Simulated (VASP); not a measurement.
# HfO2 (P1) in VASP: notebook

Runs on HfO2. Level: PBE. Tasks: single point.

All numbers are computed with VASP 6.6.1; they aren't measurements. Logs are shortened: lines on timing, memory, paths and dates and some standing lists are left out, and cuts for length are marked.

### 1 The cell of the first run

The typed cell holds 24 atoms: a = 7.597 Å, b = 7.597 Å, c = 7.597 Å, α = 60.00°, β = 60.00°, γ = 60.00°.

### 2 Single point, PBE

Contents of INCAR:

```
SYSTEM = HfO2
PREC = Accurate
ENCUT = 520
EDIFF = 1E-6
ISMEAR = 0
SIGMA = 0.05
LREAL = .FALSE.
LASPH = .TRUE.
NELM = 120
ALGO = Normal
ISIF = 2
LWAVE = .FALSE.
LCHARG = .FALSE.
GGA = PE
NBANDS = 106
GGA_COMPAT = .FALSE.
```

Contents of KPOINTS:

```
Automatic mesh
0
G
  2 2 2
  0 0 0
```

Contents of POSCAR:

```
HfO2
1.0
    0.0000000000      5.3715600000      5.3715600000
    5.3715600000      0.0000000000      5.3715600000
    5.3715600000      5.3715600000      0.0000000000
Hf O
8 16
Direct
   -0.0057098869     -0.1217089635      0.0286315335
   -0.0589716954     -0.0541600578      0.5121549420
   -0.0301855513      0.3400314806      0.0674389749
    0.0371785850      0.3369134851      0.5776843226
    0.4920422559     -0.1955585528      0.1066445316
    0.5016004662     -0.1915823336      0.5582100917
    0.4546540484      0.3589933837      0.0618778344
    0.3768947941      0.4402015429      0.5614711555
   -0.0222955715      0.0146369025      0.2283386949
    0.2975174810     -0.2830246707      1.0132280008
    0.1403171518      0.4940015563      0.0471991377
    0.1226156833      0.5703937962      0.4934772208
    0.5465824639      0.0742077720      0.0493944962
    0.6268318701      0.0008733031      0.6182194744
    0.9612369591      0.2519901109      0.3671173737
    0.4947255546      0.4742214552      0.7473022735
    0.3435885478      0.1409792500      0.4533860741
    0.2360181214      0.2068470798      0.8028242261
    0.3839592223      0.7634419051      0.4205418910
    0.5113830061      0.4509850956      1.2782771672
    1.1052858946     -0.1131554893      0.7078715494
    0.8631145328      0.2675046914      0.9071670986
    0.7736726389      0.7788180715      0.3481506304
    0.8119855312      0.6759516788      0.9200135529
```

Potentials or basis: VASP PAW PBE potentials, release 64 (Hf_pv, O).

On the command line:

```sh
$ cat potpaw_PBE.64/Hf_pv/POTCAR potpaw_PBE.64/O/POTCAR > POTCAR
$ mpirun -np 1 vasp_std > vasp.out
```

OUTCAR:

```text
SYSTEM = HfO2
   PREC = Accurate
   ENCUT = 520
   EDIFF = 1E-6
   ISMEAR = 0
   LREAL = .FALSE.
   LASPH = .TRUE.
   NELM = 120
   ISIF = 2
   GGA = PE

 ion  position               nearest neighbor table
   1  0.994  0.878  0.029-  10 1.97  21 2.12  23 2.15   9 2.15  22 2.41  11 2.51  13 2.91   4 3.47
                             3 3.57   7 3.73   6 3.74   2 3.76   5 3.84   5 3.84
   2  0.941  0.946  0.512-   9 1.85  14 1.98  15 2.07  21 2.14  12 2.52  24 2.72  19 2.77   3 3.20
                             8 3.60   4 3.69   5 3.75   1 3.76   6 3.78
   3  0.970  0.340  0.067-  15 2.00  11 2.05   9 2.12  22 2.13  24 2.15  18 2.25  20 2.87   2 3.20
                             4 3.50   8 3.53   1 3.57   5 3.59   7 3.74   7 3.86
   4  0.037  0.337  0.578-  12 1.89  17 2.07  22 2.09  18 2.36  15 2.37  21 2.88   8 2.98   1 3.47
                             3 3.50   7 3.59   2 3.69   6 3.81   6 3.86
   5  0.492  0.804  0.107-  19 2.00  13 2.08  24 2.11  20 2.29  10 2.37   8 3.19   6 3.48   3 3.59
                             7 3.72   2 3.75   1 3.84   1 3.84
   6  0.502  0.808  0.558-  23 1.86  19 1.90  17 2.09  16 2.22  14 2.40  21 2.48  10 2.85   8 3.36
                             5 3.48   7 3.63   1 3.74   2 3.78   4 3.81   4 3.86
   7  0.455  0.359  0.062-  13 1.95  16 2.00  11 2.11  10 2.27  20 2.35  17 2.50  22 2.55   4 3.59
                             6 3.63   5 3.72   1 3.73   3 3.74   8 3.84   8 3.86   3 3.86
   8  0.377  0.440  0.561-  20 1.84  12 1.88  18 2.08  19 2.15  16 2.17  14 2.82   4 2.98   5 3.19
                             6 3.36   3 3.53   2 3.60   7 3.84   7 3.86
   9  0.978  0.015  0.228-   2 1.85   3 2.12   1 2.15
  10  0.298  0.717  0.013-   1 1.97   7 2.27   5 2.37   6 2.85
  11  0.140  0.494  0.047-   3 2.05   7 2.11   1 2.51
  12  0.123  0.570  0.493-   8 1.88   4 1.89   2 2.52
  13  0.547  0.074  0.049-   7 1.95   5 2.08   1 2.91
  14  0.627  0.001  0.618-   2 1.98   6 2.40   8 2.82
  15  0.961  0.252  0.367-   3 2.00   2 2.07   4 2.37
  16  0.495  0.474  0.747-   7 2.00   8 2.17   6 2.22
  17  0.344  0.141  0.453-   4 2.07   6 2.09   7 2.50
  18  0.236  0.207  0.803-   8 2.08   3 2.25   4 2.36
  19  0.384  0.763  0.421-   6 1.90   5 2.00   8 2.15   2 2.77
  20  0.511  0.451  0.278-   8 1.84   5 2.29   7 2.35   3 2.87
  21  0.105  0.887  0.708-   1 2.12   2 2.14   6 2.48   4 2.88
  22  0.863  0.268  0.907-   4 2.09   3 2.13   1 2.41   7 2.55
  23  0.774  0.779  0.348-   6 1.86   1 2.15
  24  0.812  0.676  0.920-   5 2.11   3 2.15   2 2.72

  LATTYP: Found a face centered cubic cell.
 ALAT       =    10.7431200000

  Lattice vectors:

 A1 = (   0.0000000000,   5.3715600000,   5.3715600000)
 A2 = (   5.3715600000,   0.0000000000,   5.3715600000)
 A3 = (   5.3715600000,   5.3715600000,   0.0000000000)

Analysis of symmetry for initial positions (statically):
=====================================================================
 Subroutine PRICEL returns:
 Original cell was already a primitive cell.

 Routine SETGRP: Setting up the symmetry group for a
 face centered cubic supercell.

 Subroutine GETGRP returns: Found  1 space group operations
 (whereof  1 operations were pure point group operations)
 out of a pool of 48 trial point group operations.

The static configuration has the point symmetry C_1 .

Analysis of symmetry for dynamics (positions and initial velocities):
=====================================================================
 Subroutine PRICEL returns:
 Original cell was already a primitive cell.

 Routine SETGRP: Setting up the symmetry group for a
 face centered cubic supercell.

 Subroutine GETGRP returns: Found  1 space group operations
 (whereof  1 operations were pure point group operations)
 out of a pool of 48 trial point group operations.

The dynamic configuration has the point symmetry C_1 .

 Subroutine INISYM returns: Found  1 space group operations
 (whereof  1 operations are pure point group operations),
 and found     1 'primitive' translations

----------------------------------------------------------------------------------------

                                     Primitive cell

  volume of cell :     309.9783

  direct lattice vectors                    reciprocal lattice vectors
     0.000000000  5.371560000  5.371560000    -0.093082829  0.093082829  0.093082829
     5.371560000  0.000000000  5.371560000     0.093082829 -0.093082829  0.093082829
     5.371560000  5.371560000  0.000000000     0.093082829  0.093082829 -0.093082829

  length of vectors
     7.596533003  7.596533003  7.596533003     0.161224189  0.161224189  0.161224189

  position of ions in fractional coordinates (direct lattice)
[... 58 lines left out ...]
 generate k-points for:    2    2    2

 Generating k-lattice:

  Cartesian coordinates                     Fractional coordinates (reciprocal lattice)
    -0.046541414  0.046541414  0.046541414     0.500000000  0.000000000  0.000000000
     0.046541414 -0.046541414  0.046541414     0.000000000  0.500000000  0.000000000
     0.046541414  0.046541414 -0.046541414     0.000000000  0.000000000  0.500000000

  Length of vectors
     0.080612094  0.080612094  0.080612094

  Shift w.r.t. Gamma in fractional coordinates (k-lattice)
     0.000000000  0.000000000  0.000000000

 Subroutine IBZKPT returns following result:
 ===========================================

 Found      8 irreducible k-points:

 Following reciprocal coordinates:
            Coordinates               Weight
  0.000000  0.000000  0.000000      1.000000
  0.500000  0.000000  0.000000      1.000000
  0.000000  0.500000  0.000000      1.000000
  0.000000  0.000000  0.500000      1.000000
  0.500000  0.500000  0.500000      1.000000
  0.500000  0.500000  0.000000      1.000000
  0.000000  0.500000  0.500000      1.000000
  0.500000  0.000000  0.500000      1.000000
   k-points           NKPTS =      8   k-points in BZ     NKDIM =      8   number of bands    NBANDS=    106
   number of dos      NEDOS =    301   number of ions     NIONS =     24
   total plane-waves  NPLWV = 175616
   dimension x,y,z NGX =    56 NGY =   56 NGZ =   56
   dimension x,y,z NGXF=   112 NGYF=  112 NGZF=  112
   ions per type =               8  16
   NGX,Y,Z   is equivalent  to a cutoff of  12.26, 12.26, 12.26 a.u.
   NGXF,Y,Z  is equivalent  to a cutoff of  24.51, 24.51, 24.51 a.u.
 SYSTEM =  HfO2
   PREC   = accura    normal or accurate (medium, high low for compatibility)
   ISTART =      0    job   : 0-new  1-cont  2-samecut
   ICHARG =      2    charge: 1-file 2-atom 10-const
   ISPIN  =      1    spin polarized calculation?
   LNONCOLLINEAR =      F non collinear calculations
   LSORBIT =      F    spin-orbit coupling
   LASPH  =      T    aspherical Exc in radial PAW
   ENCUT  =  520.0 eV  38.22 Ry    6.18 a.u.  14.12 14.12 14.12*2*pi/ulx,y,z
   NELM   =    120;   NELMIN=  2; NELMDL= -5     # of ELM steps
   EDIFF  = 0.1E-05   stopping-criterion for ELM
   LREAL  =      F    real-space projection
   EDIFFG = 0.1E-04   stopping-criterion for IOM
   NSW    =      0    number of steps for IOM
   IBRION =     -1    ionic relax: 0-MD 1-quasi-New 2-CG
   NFREE  =      0    steps in history (QN), initial steepest desc. (CG)
   ISIF   =      2    stress and relaxation
   ISYM   =      2    0-nonsym 1-usesym 2-fastsym
   POTIM  = 0.5000    time-step for ionic-motion
   TEBEG  =    0.0;   TEEND  =   0.0 temperature during run
   PSTRESS=    0.0 pullay stress
   NELECT =     176.0000    total number of electrons
   NUPDOWN=      -1.0000    fix difference up-down
   EMIN   =  10.00;   EMAX   =-10.00  energy-range for DOS
   EFERMI =   0.00;   METHOD = LEGACY
   ISMEAR =     0;   SIGMA  =   0.05  broadening in eV -4-tet -1-fermi 0-gaus
   EFERMI_NEDOS =   21; number of points for ismear=-14 and -15
   IALGO  =     38    algorithm
   IMIX   =      4    mixing-type and parameters
     AMIX     =   0.40;   BMIX     =  1.00
     AMIX_MAG =   1.60;   BMIX_MAG =  1.00
  volume/ion in A,a.u.               =      12.92        87.16
  Fermi-wavevector in a.u.,A,eV,Ry     =   1.355612  2.561735 25.003194  1.837683
  Thomas-Fermi vector in A             =   2.482685
   LORBIT       =      0    0 simple, 1 ext, 2 COOP (PROOUT), +10 PAW based schemes
   GGA     = PE    functional components
   LHFCALC =     F    Hartree Fock is set to
   AEXX    =    0.0000 exact exchange contribution
   IVDW    =     0    specifies the selected vdW correction
   LEPSILON=     F    determine dielectric tensor
   LRPA    =     F    only Hartree local field effects (RPA)
 non-spin polarized calculation
 Gauss-broadening in eV      SIGMA  =   0.05
  energy-cutoff  :      520.00
  volume of cell :      309.98
 maximum number of plane-waves:      8388
   NGX = 29   NGY = 29   NGZ = 29

 number of electron     176.0000001 magnetization

 Free energy of the ion-electron system (eV)
  ---------------------------------------------------
  ext. energy  EPLUGINS =         0.00000000
  ---------------------------------------------------
  free energy    TOTEN  =      -230.62722808 eV

  energy without entropy =     -230.62722808  energy(sigma->0) =     -230.62722808

 E-fermi :   3.2729     XC(G=0): -10.8197

 val. band max:        3.0038451501   @ k =   0.0000   0.5000   0.0000
 cond. band min:       5.6338765442   @ k =   0.0000   0.0000   0.0000
 fundamental gap:      2.6300313941
 Fermi energy:         3.2728859806

 k-point     1 :       0.0000    0.0000    0.0000
  band No.  band energies     occupation
      1     -28.1326      2.00000
      2     -28.0951      2.00000
      3     -27.9764      2.00000
      4     -27.8616      2.00000
      5     -27.7864      2.00000
      6     -27.6938      2.00000
[... 813 lines left out ...]
     99       7.4825      0.00000
    100       7.6675      0.00000
 [bands above 100 left out]

------------------------ aborting loop because EDIFF is reached ----------------------------------------

  FORCE on cell =-STRESS in cart. coord.  units (eV):
  Direction    XX          YY          ZZ          XY          YZ          ZX
  --------------------------------------------------------------------------------------
  -------------------------------------------------------------------------------------
  Total      -14.0837733      1.3379460      1.3045775      7.4047782      1.1457054    -11.0241261
  in kB      -72.7944586      6.9154094      6.7429380     38.2728982      5.9217800    -56.9801341
  external PRESSURE =     -19.7120371 kB  Pullay stress =       0.0000000 kB

 VOLUME and BASIS-vectors are now :
 -----------------------------------------------------------------------------
  energy-cutoff  :      520.00
  volume of cell :      309.98
      direct lattice vectors                 reciprocal lattice vectors
     0.000000000  5.371560000  5.371560000    -0.093082829  0.093082829  0.093082829
     5.371560000  0.000000000  5.371560000     0.093082829 -0.093082829  0.093082829
     5.371560000  5.371560000  0.000000000     0.093082829  0.093082829 -0.093082829

 POSITION                                       TOTAL-FORCE (eV/Angst)
 -----------------------------------------------------------------------------------
      4.87159      5.49469     10.05868        -1.091088      0.014222     -0.835994
      7.83171      7.80586     10.13543         3.471930      2.593344     -2.969422
      2.18875      5.57167      7.03592         0.162450     -0.807617      1.847418
      4.91282      3.30277      2.00946        -3.138721      1.011488     -3.182325
      4.89395      3.21588      6.96414        -3.219929     -1.853858      2.156959
      7.34092      5.69284      7.03684         5.415560      1.465794      0.302925
[... 16 lines left out ...]
      6.05358      6.02594      8.33930        -3.098165      0.273197      0.540640
      8.57282      9.30354      7.99254         1.664920      0.064251     -2.368640
 -----------------------------------------------------------------------------------
    total drift:                               -0.000143      0.001045     -0.000104

  FREE ENERGIE OF THE ION-ELECTRON SYSTEM (eV)
  ---------------------------------------------------
  free  energy   TOTEN  =      -230.6272280830 eV

  energy  without entropy=     -230.6272280830  energy(sigma->0) =     -230.62722808
```

Run time: 11 min. Hardware: 1 thread of Oxide Virtual Turin-like, shared host; peak memory 0.5 GiB.

What came out:

```yaml
Free_energy: -230.6272 eV
Pressure: -2.0 GPa
Largest_force: 6.907 eV/Å
Band_gap_on_the_k_mesh: 2.63 eV (least direct gap 2.68 eV)
```

Forces in eV/Å, atoms in the order of the input:
```
Hf  -1.091  0.014 -0.836
Hf   3.472  2.593 -2.969
Hf   0.162 -0.808  1.847
Hf  -3.139  1.011 -3.182
Hf  -3.220 -1.854  2.157
Hf   5.416  1.466  0.303
Hf   1.085 -0.621 -0.541
Hf   0.823  6.757 -1.174
O   -3.464 -1.713  1.852
O    0.958  1.408  2.836
O   -0.267  1.079 -0.287
O    2.683 -3.059  0.126
O   -1.238  0.320 -1.543
O   -0.461  1.318  0.613
O    2.277  1.601 -1.544
O   -1.039 -0.325  2.297
O    0.751 -2.586  0.531
O    2.085 -0.366  0.589
O   -2.908 -3.068 -0.921
O   -3.813 -1.046  3.448
O    2.855 -0.186 -0.202
O   -0.494 -2.275 -1.570
O   -3.098  0.273  0.541
O    1.665  0.064 -2.369
```

Stress tensor (GPa, compression positive):
```
-7.28  3.83 -5.70
 3.83  0.69  0.59
-5.70  0.59  0.67
```

Caveat: the k points lie up to 0.51 Å⁻¹ apart; spin-orbit coupling is left out, which moves the levels of the heavy elements; forces of over 1 eV/Å act on the atoms, so gaps and moduli don't describe the material at rest.

(Continued in part 2 of 2.)
